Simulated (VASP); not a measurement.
A run of VASP 6.6.1:

The input INCAR:

```
PREC = Accurate
ENCUT = 520
EDIFF = 1E-6
ISMEAR = 0
SIGMA = 0.05
LREAL = False
LASPH = True
NELM = 150
ALGO = Normal
ISIF = 2
LWAVE = False
LCHARG = True
ISPIN = 2
MAGMOM = 0.5 0.5
LORBIT = 11
GGA = PE
LELF = True
LVHAR = True
NBANDS = 15
```

KPOINTS

```
regular mesh
0
Gamma
  1 1 23
```

Contents of POSCAR:

```
BN
1.0
    9.0000000000      0.0000000000      0.0000000000
    0.0000000000      9.3000000000      0.0000000000
    0.0000000000      0.0000000000      2.8251717357
B N
1 1
Direct
    0.5000000000      0.5000000000      0.0000000000
    0.5000000000      0.5000000000      0.5000000000
```

Potentials or basis: VASP PAW PBE potentials, release 64 (B, N).

Run with:

```bash
$ cat potpaw_PBE.64/B/POTCAR potpaw_PBE.64/N/POTCAR > POTCAR
$ mpirun -np 1 vasp_std > vasp.out
```

Hardware: 1 thread of Intel(R) Xeon(R) Platinum 8259CL CPU @ 2.50GHz (Skylake/Cascade Lake), on a shared host.

Question: Estimate the wall time of this run.

Answer: Wall time 110 s on 1 thread of Intel(R) Xeon(R) Platinum 8259CL CPU @ 2.50GHz (Skylake/Cascade Lake), on a shared host, peak memory 0.44 GiB. Counts: scf iterations 23, k points 12.
